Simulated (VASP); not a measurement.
# CmSe (F-43m) in VASP: notebook, part 2 of 2

VASP 6.6.1.

### 4 Single point, PBE+U, collinear spin (33.89 Å³/atom)

This run uses another cell than the first one, of 33.89 Å³/atom.

File INCAR:

```
PREC     = Accurate       # precision mode
ENCUT    = 520            # plane-wave cutoff, eV
EDIFF    = 1E-6           # SCF threshold, eV
ISMEAR   = 0              # smearing method
SIGMA    = 0.05           # smearing width, eV
LREAL    = False          # projectors in reciprocal space
LASPH    = True           # aspherical terms in the spheres
NELM     = 150            # most SCF steps
ALGO     = Fast           # electronic algorithm
ISIF     = 2              # what is computed and relaxed
LWAVE    = False          # write WAVECAR
LCHARG   = False          # write CHGCAR
ISPIN    = 2              # spin polarisation
MAGMOM   = 7.56 -0.06     # initial moments
LORBIT   = 11             # projections on sites
LMAXMIX  = 6              # l up to which the mixer works
LDAU     = True           # DFT+U
LDAUTYPE = 2            
LDAUL    = 3 -1           # shell
LDAUU    = 4 0            # U, eV
LDAUJ    = 0 0          
LDAUPRINT= 1            
GGA      = PE             # functional
NBANDS   = 23             # bands
```

File KPOINTS:

```
Automatic mesh
0
Gamma
  8 8 8
```

File POSCAR:

```
CmSe
1.0
    0.0000000000      3.2362224170      3.2362224170
    3.2362224170      0.0000000000      3.2362224170
    3.2362224170      3.2362224170      0.0000000000
Cm Se
1 1
Direct
    0.0000000000      0.0000000000      0.0000000000
    0.2500000000      0.2500000000      0.2500000000
```

Potentials or basis: VASP PAW PBE potentials, release 64 (Cm, Se).

Launch:

```sh
cat potpaw_PBE.64/Cm/POTCAR potpaw_PBE.64/Se/POTCAR > POTCAR
mpirun -np 1 vasp_std > vasp.out
```

OUTCAR:

```text
PREC = Accurate
   ENCUT = 520
   EDIFF = 1E-6
   ISMEAR = 0
   LREAL = False
   LASPH = True
   NELM = 150
   ISIF = 2
   ISPIN = 2
   LORBIT = 11
   GGA = PE

 ion  position               nearest neighbor table
   1  0.000  0.000  0.000-   2 2.80   2 2.80   2 2.80   2 2.80
   2  0.250  0.250  0.250-   1 2.80   1 2.80   1 2.80   1 2.80

  LATTYP: Found a face centered cubic cell.
 ALAT       =     6.4724448340

  Lattice vectors:

 A1 = (   0.0000000000,   3.2362224170,   3.2362224170)
 A2 = (   3.2362224170,   0.0000000000,   3.2362224170)
 A3 = (   3.2362224170,   3.2362224170,   0.0000000000)

Analysis of symmetry for initial positions (statically):
=====================================================================
 Subroutine PRICEL returns:
 Original cell was already a primitive cell.

 Routine SETGRP: Setting up the symmetry group for a
 face centered cubic supercell.

 Subroutine GETGRP returns: Found 24 space group operations
 (whereof 24 operations were pure point group operations)
 out of a pool of 48 trial point group operations.

The static configuration has the point symmetry T_d .

Analysis of symmetry for dynamics (positions and initial velocities):
=====================================================================
 Subroutine PRICEL returns:
 Original cell was already a primitive cell.

 Routine SETGRP: Setting up the symmetry group for a
 face centered cubic supercell.

 Subroutine GETGRP returns: Found 24 space group operations
 (whereof 24 operations were pure point group operations)
 out of a pool of 48 trial point group operations.

The dynamic configuration has the point symmetry T_d .

Analysis of structural, dynamic, and magnetic symmetry:
=====================================================================
 Subroutine PRICEL returns:
 Original cell was already a primitive cell.

 Routine SETGRP: Setting up the symmetry group for a
 face centered cubic supercell.

 Subroutine GETGRP returns: Found 24 space group operations
[... 169 lines left out ...]
  0.0000 -0.0000 -0.0000  0.0000 -0.0001 -0.0000  0.0065

 occupancies and eigenvectors

  o =  0.0064  v =  0.0000  0.0000  0.0000  0.0000  0.0000  0.0000  0.0000 -0.6123  0.0000  0.7905  0.0000  0.0075  0.0095  0.0058      0.0000  0.0000  0.0000  0.0000  0.0000  0.0000  0.0000  0.0000  0.0000  0.0000  0.0000  0.0000  0.0000  0.0000
  o =  0.0064  v =  0.0000  0.0000  0.0000  0.0000  0.0000  0.0000  0.0000  0.0066 -0.0000 -0.0085  0.0000  0.7813  0.1526  0.6052      0.0000  0.0000  0.0000  0.0000  0.0000  0.0000  0.0000  0.0000  0.0000  0.0000  0.0000  0.0000  0.0000  0.0000
  o =  0.0064  v =  0.0000  0.0000  0.0000  0.0000  0.0000  0.0000  0.0000  0.0048  0.0000 -0.0063 -0.0000 -0.1207  0.9882 -0.0935      0.0000  0.0000  0.0000  0.0000  0.0000  0.0000  0.0000  0.0000  0.0000  0.0000  0.0000  0.0000  0.0000  0.0000
  o =  0.0066  v =  0.0000  0.0000  0.0000  0.0000  0.0000  0.0000  0.0000 -0.0005  0.0000 -0.0004  1.0000  0.0015  0.0000 -0.0020      0.0000  0.0000  0.0000  0.0000  0.0000  0.0000  0.0000  0.0000  0.0000  0.0000  0.0000  0.0000  0.0000  0.0000
  o =  0.0066  v =  0.0000  0.0000  0.0000  0.0000  0.0000  0.0000  0.0000  0.7906  0.0000  0.6124  0.0006 -0.0008 -0.0000  0.0010      0.0000  0.0000  0.0000  0.0000  0.0000  0.0000  0.0000  0.0000  0.0000  0.0000  0.0000  0.0000  0.0000  0.0000
  o =  0.0066  v =  0.0000  0.0000  0.0000  0.0000  0.0000  0.0000  0.0000  0.0010 -0.0000  0.0008 -0.0025  0.6124  0.0000 -0.7906      0.0000  0.0000  0.0000  0.0000  0.0000  0.0000  0.0000  0.0000  0.0000  0.0000  0.0000  0.0000  0.0000  0.0000
  o =  0.0183  v =  0.0000  0.0000  0.0000  0.0000  0.0000  0.0000  0.0000 -0.0000 -1.0000  0.0000  0.0000  0.0000  0.0000  0.0000      0.0000  0.0000  0.0000  0.0000  0.0000  0.0000  0.0000  0.0000  0.0000  0.0000  0.0000  0.0000  0.0000  0.0000
  o =  0.9901  v =  0.0000 -1.0000 -0.0000 -0.0000 -0.0000  0.0000 -0.0000  0.0000  0.0000  0.0000  0.0000  0.0000  0.0000  0.0000      0.0000  0.0000  0.0000  0.0000  0.0000  0.0000  0.0000  0.0000  0.0000  0.0000  0.0000  0.0000  0.0000  0.0000
  o =  0.9915  v =  0.0000 -0.0000 -0.0000 -0.0000  0.0535 -0.9977  0.0414  0.0000  0.0000  0.0000  0.0000  0.0000  0.0000  0.0000      0.0000  0.0000  0.0000  0.0000  0.0000  0.0000  0.0000  0.0000  0.0000  0.0000  0.0000  0.0000  0.0000  0.0000
  o =  0.9915  v =  0.6124  0.0000 -0.7906  0.0000  0.0000  0.0000 -0.0000  0.0000  0.0000  0.0000  0.0000  0.0000  0.0000  0.0000      0.0000  0.0000  0.0000  0.0000  0.0000  0.0000  0.0000  0.0000  0.0000  0.0000  0.0000  0.0000  0.0000  0.0000
  o =  0.9915  v =  0.0000  0.0000  0.0000  0.0000 -0.7888 -0.0677 -0.6110  0.0000  0.0000  0.0000  0.0000  0.0000  0.0000  0.0000      0.0000  0.0000  0.0000  0.0000  0.0000  0.0000  0.0000  0.0000  0.0000  0.0000  0.0000  0.0000  0.0000  0.0000
  o =  0.9916  v =  0.0000  0.0000 -0.0000 -0.9994 -0.0212  0.0000  0.0274  0.0000  0.0000  0.0000  0.0000  0.0000  0.0000  0.0000      0.0000  0.0000  0.0000  0.0000  0.0000  0.0000  0.0000  0.0000  0.0000  0.0000  0.0000  0.0000  0.0000  0.0000
  o =  0.9916  v = -0.7906  0.0000 -0.6124  0.0000  0.0000  0.0000 -0.0000  0.0000  0.0000  0.0000  0.0000  0.0000  0.0000  0.0000      0.0000  0.0000  0.0000  0.0000  0.0000  0.0000  0.0000  0.0000  0.0000  0.0000  0.0000  0.0000  0.0000  0.0000
  o =  0.9916  v =  0.0000  0.0000  0.0000 -0.0346  0.6120 -0.0000 -0.7901  0.0000  0.0000  0.0000  0.0000  0.0000  0.0000  0.0000      0.0000  0.0000  0.0000  0.0000  0.0000  0.0000  0.0000  0.0000  0.0000  0.0000  0.0000  0.0000  0.0000  0.0000

 number of electron      24.0000000 magnetization       7.6086820

 Free energy of the ion-electron system (eV)
  ---------------------------------------------------
  ext. energy  EPLUGINS =         0.00000000
  ---------------------------------------------------
  free energy    TOTEN  =       -23.05131853 eV

  energy without entropy =      -23.04886045  energy(sigma->0) =      -23.05008949

 E-fermi :   6.3511     XC(G=0):  -9.0311

 val. band max:        6.2941059911   @ k =  -0.3750   0.3750   0.0000
 cond. band min:       6.3569699956   @ k =  -0.3750   0.3750   0.1250
 fundamental gap:      0.0628640045
 Fermi energy:         6.3511029919

 spin component 1

 k-point     1 :       0.0000    0.0000    0.0000
  band No.  band energies     occupation
      1     -47.2517      1.00000
      2     -17.0336      1.00000
      3     -17.0336      1.00000
      4     -17.0336      1.00000
      5      -8.3577      1.00000
      6      -0.1417      1.00000
[... 1241 lines left out ...]
     22      13.2138      0.00000
     23      14.8140      0.00000

 [... further k-points ...]

------------------------ aborting loop because EDIFF is reached ----------------------------------------

  FORCE on cell =-STRESS in cart. coord.  units (eV):
  Direction    XX          YY          ZZ          XY          YZ          ZX
  --------------------------------------------------------------------------------------
  -------------------------------------------------------------------------------------
  Total        1.1096670      1.1096670      1.1096670      0.0000000      0.0000000      0.0000000
  in kB       26.2275774     26.2275774     26.2275774      0.0000000      0.0000000      0.0000000
  external PRESSURE =      26.2275774 kB  Pullay stress =       0.0000000 kB

 VOLUME and BASIS-vectors are now :
 -----------------------------------------------------------------------------
  energy-cutoff  :      520.00
  volume of cell :       67.79
      direct lattice vectors                 reciprocal lattice vectors
     0.000000000  3.236222417  3.236222417    -0.154501124  0.154501124  0.154501124
     3.236222417  0.000000000  3.236222417     0.154501124 -0.154501124  0.154501124
     3.236222417  3.236222417  0.000000000     0.154501124  0.154501124 -0.154501124

 POSITION                                       TOTAL-FORCE (eV/Angst)
 -----------------------------------------------------------------------------------
      0.00000      0.00000      0.00000         0.000000      0.000000      0.000000
      1.61811      1.61811      1.61811        -0.000000     -0.000000      0.000000
 -----------------------------------------------------------------------------------
    total drift:                                0.000000      0.000000      0.000000

  FREE ENERGIE OF THE ION-ELECTRON SYSTEM (eV)
  ---------------------------------------------------
  free  energy   TOTEN  =       -23.0513185334 eV

  energy  without entropy=      -23.0488604539  energy(sigma->0) =      -23.05008949

 total charge

# of ion       s       p       d       f       tot
--------------------------------------------------
    1        2.162   6.237   0.785   6.980  16.164
    2        1.444   2.480   0.034   0.000   3.958
--------------------------------------------------
tot          3.606   8.717   0.819   6.980  20.122

 magnetization (x)

# of ion       s       p       d       f       tot
--------------------------------------------------
    1        0.034  -0.092   0.287   6.868   7.097
    2       -0.005  -0.077   0.019   0.000  -0.064
--------------------------------------------------
tot          0.028  -0.169   0.306   6.868   7.033
```

It took 1.9 min on 1 thread of AMD EPYC 9R45 (Zen 5), shared host; peak memory 0.27 GiB.

Results:

```
Free energy                                           : -23.0513 eV
Pressure                                              : 2.6 GPa
Net moment                                            : 7.61 μB per cell
Site moments                                          : Cm +7.10; Se -0.06 μB
Valence electrons inside the program's atomic spheres : Cm 16.16; Se 3.96
```

Eigenvalues of the final occupation matrices:
```tsv
site	spin	trace	eigenvalues
site 1 f	1	6.94	0.99 0.99 0.99 0.99 0.99 0.99 0.99
site 1 f	2	0.06	0.01 0.01 0.01 0.01 0.01 0.01 0.02
```

Caveat: the magnetic or orbital state may not be the lowest; spin-orbit coupling is left out, which moves the levels of the heavy elements.
